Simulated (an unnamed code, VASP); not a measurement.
**ZnBrF in VASP and in the unnamed code**

Contents of INCAR:

```
ALGO = Normal
DIPOL = 0.5 0.5 0.311
EDIFF = 1E-7
ENCUT = 520
GGA = PE
IDIPOL = 3
ISIF = 2
ISMEAR = 0
LASPH = T
LCHARG = T
LDIPOL = T
LELF = T
LREAL = F
LVACPOTAV = T
LVHAR = T
LWAVE = F
NBANDS = 20
NELM = 100
PREC = Accurate
SIGMA = 0.01
```

The input KPOINTS:

```
k-points
0
Gamma
  12 12 1
```

Contents of POSCAR:

```
ZnBrF
1.0
    3.3688881279      0.0000000000      0.0000000000
   -1.6844440639      2.9175427012      0.0000000000
    0.0000000000      0.0000000000     28.9511683168
Zn F Br
1 1 1
Direct
    0.3333333333      0.6666666667      0.3186099787
    0.6666666667      0.3333333333      0.3544543383
    0.6666666667      0.3333333333      0.2595405335
```

Input for the unnamed code:

```yaml
crystal:
  lattice:
    - [3.3688881279, 0.0, 0.0]
    - [-1.6844440639, 2.9175427012, 0.0]
    - [0.0, 0.0, 28.9511683168]
  atoms:
    - { symbol: Zn, position: [0.3333333333, 0.6666666667, 0.3186099787] }
    - { symbol: F, position: [0.6666666667, 0.3333333333, 0.3544543383] }
    - { symbol: Br, position: [0.6666666667, 0.3333333333, 0.2595405335] }
  periodic: [true, true, false]
kpoints:
  mp_grid: { grid: [12, 12, 1] }
  band_path:
    path: [[0.0, 0.0, 0.0], [0.5, 0.0, 0.0], [0.3333333333, 0.3333333333, 0.0]]
    npoints: 1
hamiltonian:
  xc: pbe
scf:
  occupations: { method: fixed }
  n_extra_bands: 4
output:
  forces: true
  stress: true
  eigenvalues: true
```

Alike in both runs: task single point; functional PBE; k mesh 12 × 12 × 1; no spin polarisation.

|  | VASP | unnamed code |
| --- | --- | --- |
| version | VASP 6.6.1 | unnamed code |
| potentials or method | VASP PAW PBE potentials, release 64 (Zn, F, Br) | plane waves, PAW |
| plane-wave cutoff (eV) | 520 | 420 |
| occupations | gaussian, width 0.01 eV | fixed |
| valence electrons in the cell | 26 | 26 |

The unnamed code gave:

| Property | Result |
| --- | --- |
| gap on the k mesh at the Fermi level (eV) | 1.24 |
| rms of the force components (eV/Å) | 0.118 |

Estimate VASP's values.

gap on the k mesh at the Fermi level (eV): 1.22; rms of the force components (eV/Å): 0.130.

Atom by atom the forces differ by 0.012 eV/Å (rms over components).

Time and hardware:

- unnamed code: 6.8 s of wall time on 2 threads of an Arm Neoverse V1, started by `dft run input.yaml --threads 2 --pin off --max-ram 2764MiB --backend cpu --events-out ev --progress --plain --runs-dir out`.

Each time is that of a single run on a host shared with other jobs, which can slow it. A run may also have computed things that aren't shown. The unnamed code was a development build. These times show the scale of the cost.
